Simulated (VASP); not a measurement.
# Nb (Im-3m) in VASP: notebook

The runs below take Nb through relaxation of cell and atoms, single point, with PBEsol.

Program: VASP 6.6.1. These are calculated values, not measurements. Logs are shortened: lines on timing, memory, paths and dates and some standing lists are left out, and cuts for length are marked.

## Step 1: The cell of the first run

It takes space group Im-3m (No. 229, cubic). The conventional cell has a = 3.328 Å, b = 3.328 Å, c = 3.328 Å, α = 90.00°, β = 90.00°, γ = 90.00°. Within 3.8 Å of Nb (site symmetry m-3m) lie 14 Nb at 2.88 to 3.33 Å.

## Step 2: Relaxation of cell and atoms, PBEsol

INCAR reads:

```
PREC = Accurate ; ENCUT = 500
EDIFF = 1E-7 ; ISMEAR = -1
SIGMA = 0.1 ; LREAL = False
LASPH = True ; NELM = 120
ALGO = Normal ; ISIF = 3
LWAVE = False ; LCHARG = False
GGA = PS ; IBRION = 2
NSW = 100 ; EDIFFG = -0.002
GGA_COMPAT = False ; NELMIN = 4
```

KPOINTS reads:

```
regular mesh
0
Gamma
  14 14 14
```

POSCAR reads:

```
Nb
1.0
   -1.6639500000      1.6639500000      1.6639500000
    1.6639500000     -1.6639500000      1.6639500000
    1.6639500000      1.6639500000     -1.6639500000
Nb
1
Direct
    0.0000000000      0.0000000000      0.0000000000
```

Potentials or basis: VASP PAW PBE potentials, release 64 (Nb_sv).

Started as:

```sh
$ cat potpaw_PBE.64/Nb_sv/POTCAR > POTCAR
$ mpirun -np 1 vasp_std > vasp.out
```

OUTCAR:

```text
PREC = Accurate
   ENCUT = 500
   EDIFF = 1E-7
   ISMEAR = -1
   LREAL = False
   LASPH = True
   NELM = 120
   ISIF = 3
   GGA = PS
   IBRION = 2
   NSW = 100
   EDIFFG = -0.002
   NELMIN = 4

 ion  position               nearest neighbor table
   1  0.000  0.000  0.000-

  LATTYP: Found a body centered cubic cell.
 ALAT       =     3.3279000000

  Lattice vectors:

 A1 = (  -1.6639500000,   1.6639500000,   1.6639500000)
 A2 = (   1.6639500000,  -1.6639500000,   1.6639500000)
 A3 = (   1.6639500000,   1.6639500000,  -1.6639500000)

Analysis of symmetry for initial positions (statically):
=====================================================================
 Subroutine PRICEL returns:
 Original cell was already a primitive cell.

 Routine SETGRP: Setting up the symmetry group for a
 body centered cubic supercell.

 Subroutine GETGRP returns: Found 48 space group operations
 (whereof 48 operations were pure point group operations)
 out of a pool of 48 trial point group operations.

The static configuration has the point symmetry O_h .

Analysis of symmetry for dynamics (positions and initial velocities):
=====================================================================
 Subroutine PRICEL returns:
 Original cell was already a primitive cell.

 Routine SETGRP: Setting up the symmetry group for a
 body centered cubic supercell.

 Subroutine GETGRP returns: Found 48 space group operations
 (whereof 48 operations were pure point group operations)
 out of a pool of 48 trial point group operations.

The dynamic configuration has the point symmetry O_h .

 Subroutine INISYM returns: Found 48 space group operations
 (whereof 48 operations are pure point group operations),
 and found     1 'primitive' translations

----------------------------------------------------------------------------------------

                                     Primitive cell

  volume of cell :      18.4281

  direct lattice vectors                    reciprocal lattice vectors
    -1.663950000  1.663950000  1.663950000     0.000000000  0.300489798  0.300489798
     1.663950000 -1.663950000  1.663950000     0.300489798  0.000000000  0.300489798
     1.663950000  1.663950000 -1.663950000     0.300489798  0.300489798  0.000000000

  length of vectors
     2.882045941  2.882045941  2.882045941     0.424956748  0.424956748  0.424956748

  position of ions in fractional coordinates (direct lattice)
     0.000000000  0.000000000  0.000000000

  ion indices of the primitive-cell ions
   primitive index   ion index
                 1           1

----------------------------------------------------------------------------------------

 KPOINTS: regular mesh

Automatic generation of k-mesh.
 Grid dimensions read from file:
 generate k-points for:   14   14   14

 Generating k-lattice:

  Cartesian coordinates                     Fractional coordinates (reciprocal lattice)
     0.000000000  0.021463557  0.021463557     0.071428571  0.000000000  0.000000000
     0.021463557  0.000000000  0.021463557     0.000000000  0.071428571  0.000000000
     0.021463557  0.021463557  0.000000000     0.000000000  0.000000000  0.071428571

  Length of vectors
     0.030354053  0.030354053  0.030354053

  Shift w.r.t. Gamma in fractional coordinates (k-lattice)
     0.000000000  0.000000000  0.000000000

 Subroutine IBZKPT returns following result:
 ===========================================

 Found    104 irreducible k-points:

 Following reciprocal coordinates:
            Coordinates               Weight
  0.000000  0.000000  0.000000      1.000000
  0.071429  0.000000  0.000000     12.000000
  0.142857  0.000000  0.000000     12.000000
  0.214286  0.000000  0.000000     12.000000
  0.285714  0.000000  0.000000     12.000000
  0.357143  0.000000  0.000000     12.000000
[... 16 lines left out ...]
  0.285714  0.285714  0.000000     24.000000
  0.357143  0.285714 -0.000000     24.000000
 [... further k-points ...]
   k-points           NKPTS =    104   k-points in BZ     NKDIM =    104   number of bands    NBANDS=     10
   number of dos      NEDOS =    301   number of ions     NIONS =      1
   total plane-waves  NPLWV =  13824
   dimension x,y,z NGX =    24 NGY =   24 NGZ =   24
   dimension x,y,z NGXF=    48 NGYF=   48 NGZF=   48
   ions per type =               1
   NGX,Y,Z   is equivalent  to a cutoff of  13.84, 13.84, 13.84 a.u.
   NGXF,Y,Z  is equivalent  to a cutoff of  27.69, 27.69, 27.69 a.u.
 SYSTEM =  unknown system
   PREC   = accura    normal or accurate (medium, high low for compatibility)
   ISTART =      0    job   : 0-new  1-cont  2-samecut
   ICHARG =      2    charge: 1-file 2-atom 10-const
   ISPIN  =      1    spin polarized calculation?
   LNONCOLLINEAR =      F non collinear calculations
   LSORBIT =      F    spin-orbit coupling
   LASPH  =      T    aspherical Exc in radial PAW
   ENCUT  =  500.0 eV  36.75 Ry    6.06 a.u.   5.25  5.25  5.25*2*pi/ulx,y,z
   NELM   =    120;   NELMIN=  4; NELMDL= -5     # of ELM steps
   EDIFF  = 0.1E-06   stopping-criterion for ELM
   LREAL  =      F    real-space projection
   EDIFFG = -.2E-02   stopping-criterion for IOM
   NSW    =    100    number of steps for IOM
   IBRION =      2    ionic relax: 0-MD 1-quasi-New 2-CG
   NFREE  =      1    steps in history (QN), initial steepest desc. (CG)
   ISIF   =      3    stress and relaxation
   ISYM   =      2    0-nonsym 1-usesym 2-fastsym
   POTIM  = 0.5000    time-step for ionic-motion
   TEBEG  =    0.0;   TEEND  =   0.0 temperature during run
   PSTRESS=    0.0 pullay stress
   NELECT =      13.0000    total number of electrons
   NUPDOWN=      -1.0000    fix difference up-down
   EMIN   =  10.00;   EMAX   =-10.00  energy-range for DOS
   EFERMI =   0.00;   METHOD = LEGACY
   ISMEAR =    -1;   SIGMA  =   0.10  broadening in eV -4-tet -1-fermi 0-gaus
   EFERMI_NEDOS =   21; number of points for ismear=-14 and -15
   IALGO  =     38    algorithm
   IMIX   =      4    mixing-type and parameters
     AMIX     =   0.40;   BMIX     =  1.00
     AMIX_MAG =   1.60;   BMIX_MAG =  1.00
  volume/ion in A,a.u.               =      18.43       124.36
  Fermi-wavevector in a.u.,A,eV,Ry     =   1.457345  2.753983 28.896790  2.123854
  Thomas-Fermi vector in A             =   2.574157
   LORBIT       =      0    0 simple, 1 ext, 2 COOP (PROOUT), +10 PAW based schemes
   GGA     = PS    functional components
   LHFCALC =     F    Hartree Fock is set to
   AEXX    =    0.0000 exact exchange contribution
   IVDW    =     0    specifies the selected vdW correction
   LEPSILON=     F    determine dielectric tensor
   LRPA    =     F    only Hartree local field effects (RPA)
 conjugate gradient relaxation of ions
 non-spin polarized calculation
  energy-cutoff  :      500.00
  volume of cell :       18.43
 maximum number of plane-waves:       476
 NGX is ok and might be reduce to    24

--------------------------------------- Ionic step        1  -------------------------------------------

 number of electron      12.9999999 magnetization

 Free energy of the ion-electron system (eV)
  ---------------------------------------------------
  ext. energy  EPLUGINS =         0.00000000
  ---------------------------------------------------
  free energy    TOTEN  =       -10.94959992 eV

  energy without entropy =      -10.89799106  energy(sigma->0) =      -10.92379549

------------------------ aborting loop because EDIFF is reached ----------------------------------------

  FORCE on cell =-STRESS in cart. coord.  units (eV):
  Direction    XX          YY          ZZ          XY          YZ          ZX
  --------------------------------------------------------------------------------------
  -------------------------------------------------------------------------------------
  Total       -0.9567673     -0.9567673     -0.9567673      0.0000000      0.0000000      0.0000000
  in kB      -83.1832901    -83.1832901    -83.1832901      0.0000000      0.0000000      0.0000000
  external PRESSURE =     -83.1832901 kB  Pullay stress =       0.0000000 kB
[... 195 lines left out ...]
  energy  without entropy=      -10.9242717586  energy(sigma->0) =      -10.94915839

--------------------------------------- Ionic step        7  -------------------------------------------

 number of electron      13.0000001 magnetization

 Free energy of the ion-electron system (eV)
  ---------------------------------------------------
  ext. energy  EPLUGINS =         0.00000000
  ---------------------------------------------------
  free energy    TOTEN  =       -10.97406255 eV

  energy without entropy =      -10.92435151  energy(sigma->0) =      -10.94920703

 E-fermi :  11.4580     XC(G=0): -12.7733

 val. band max:       11.4554647428   @ k =  -0.2857   0.4286   0.1429
 cond. band min:      11.4600708243   @ k =   0.5000   0.5000   0.1429
 fundamental gap:      0.0046060815
 Fermi energy:        11.4580049628

 k-point     1 :       0.0000    0.0000    0.0000
  band No.  band energies     occupation
      1     -42.8012      2.00000
      2     -18.0544      2.00000
      3     -18.0544      2.00000
      4     -18.0544      2.00000
      5       5.4114      2.00000
      6      11.7907      0.06931
      7      11.7907      0.06931
      8      11.7907      0.06931
      9      14.7943      0.00000
     10      14.7943      0.00000
[... 287 lines left out ...]
 k-point    24 :       0.3571    0.2857   -0.0000
  band No.  band energies     occupation
      1     -42.4914      2.00000
      2     -19.1999      2.00000
      3     -18.9711      2.00000
      4     -18.2406      2.00000
      5       9.1018      2.00000
      6      10.2494      1.99999
      7      10.9283      1.99003
      8      15.0386      0.00000
      9      15.5499      0.00000
     10      21.8994      0.00000

 [... further k-points ...]

------------------------ aborting loop because EDIFF is reached ----------------------------------------

  FORCE on cell =-STRESS in cart. coord.  units (eV):
  Direction    XX          YY          ZZ          XY          YZ          ZX
  --------------------------------------------------------------------------------------
  -------------------------------------------------------------------------------------
  Total        0.0003419      0.0003419      0.0003419      0.0000000      0.0000000     -0.0000000
  in kB        0.0312644      0.0312644      0.0312644      0.0000000      0.0000000     -0.0000000
  external PRESSURE =       0.0312644 kB  Pullay stress =       0.0000000 kB
[... 16 lines left out ...]
  FREE ENERGIE OF THE ION-ELECTRON SYSTEM (eV)
  ---------------------------------------------------
  free  energy   TOTEN  =       -10.9740625460 eV

  energy  without entropy=      -10.9243515085  energy(sigma->0) =      -10.94920703

 reached required accuracy - stopping structural energy minimisation
```

Wall time 53 s (1 thread of Intel Xeon 8481C, shared host); peak memory 0.16 GiB.

What came out:

```yaml
Free_energy: -10.9741 eV
Relaxed_volume: 17.52 Å³/atom
Relaxed_cell: a = 2.834 Å, b = 2.834 Å, c = 2.834 Å, α = 109.47°, β = 109.47°, γ = 109.47°
Space_group_after_relaxing_to_0.1_Å: Im-3m (No. 229)
Energy_gained_by_relaxing: 24.5 meV/atom
Ionic_steps: 7
Pressure_after_relaxing: 0.0 GPa
Band_gap_on_the_k_mesh: zero (an odd number of electrons rules out a gap without spin polarisation)
```

Step by step:
| step | energy change (eV) | largest force (eV/Å) | pressure (GPa) | volume (Å³) |
| --- | --- | --- | --- | --- |
| 1 | 0.0000 | 0.0000 | -8.32 | 18.43 |
| 2 | 0.0613 | 0.0000 | 19.27 | 15.99 |
| 3 | -0.0244 | 0.0000 | -0.25 | 17.55 |
| 4 | -0.0245 | 0.0000 | -0.02 | 17.52 |
| 5 | -0.0245 | 0.0000 | 0.16 | 17.51 |
| 6 | -0.0244 | 0.0000 | -0.24 | 17.54 |
| 7 | -0.0245 | 0.0000 | 0.00 | 17.52 |

Final structure:
```
Nb
1.0
    -1.63619    1.63619    1.63619
     1.63619   -1.63619    1.63619
     1.63619    1.63619   -1.63619
Nb
1
Direct
  0.00000 0.00000 0.00000
```

Caveat: the PAW data sets were made with another functional, which shifts forces and pressure a little.

## Step 3: Single point, PBEsol

This run uses another cell than the first one, of 17.55 Å³/atom.

INCAR reads:

```
SYSTEM = Nb
ALGO = Normal
EDIFF = 1E-6
ENCUT = 500
GGA = PS
GGA_COMPAT = .False.
ISIF = 2
ISMEAR = -1
LASPH = .True.
LCHARG = .True.
LELF = .True.
LREAL = .False.
LVHAR = .True.
LWAVE = .False.
NBANDS = 12
NELM = 120
PREC = Accurate
SIGMA = 0.1
```

KPOINTS reads:

```
k-points
0
Gamma
  14 14 14
  0 0 0
```

POSCAR reads:

```
Nb
1.0
   -1.6370811013      1.6370811013      1.6370811013
    1.6370811013     -1.6370811013      1.6370811013
    1.6370811013      1.6370811013     -1.6370811013
Nb
1
Direct
    0.0000000000      0.0000000000      0.0000000000
```

Potentials or basis: VASP PAW PBE potentials, release 64 (Nb_sv).

Started as:

```sh
$ cat potpaw_PBE.64/Nb_sv/POTCAR > POTCAR
$ mpirun -np 1 vasp_std > vasp.out
```

It took 10 s on 1 thread of Intel Xeon 8481C, shared host; peak memory 0.15 GiB.

The run converged. Its results:

* Free energy: -10.9730 eV
* Pressure: -0.4 GPa
* Band gap on the k mesh: zero (an odd number of electrons rules out a gap without spin polarisation)

Levels at points of the mesh, in eV from the Fermi level:
```
           k point  band 3  band 4  band 5  band 6  band 7  band 8  band 9  band 10
(0.00, 0.00, 0.00)  -29.52  -29.52   -6.04    0.33    0.33    0.33    3.33     3.33
(0.50, 0.00, 0.00)  -29.98  -29.53   -3.87   -1.77    2.39    3.38    4.09     6.61
(0.50, 0.50, 0.50)  -30.53  -30.53   -3.91   -3.91    5.80    5.80    5.80     9.25
```

Caveat: the PAW data sets were made with another functional, which shifts forces and pressure a little.
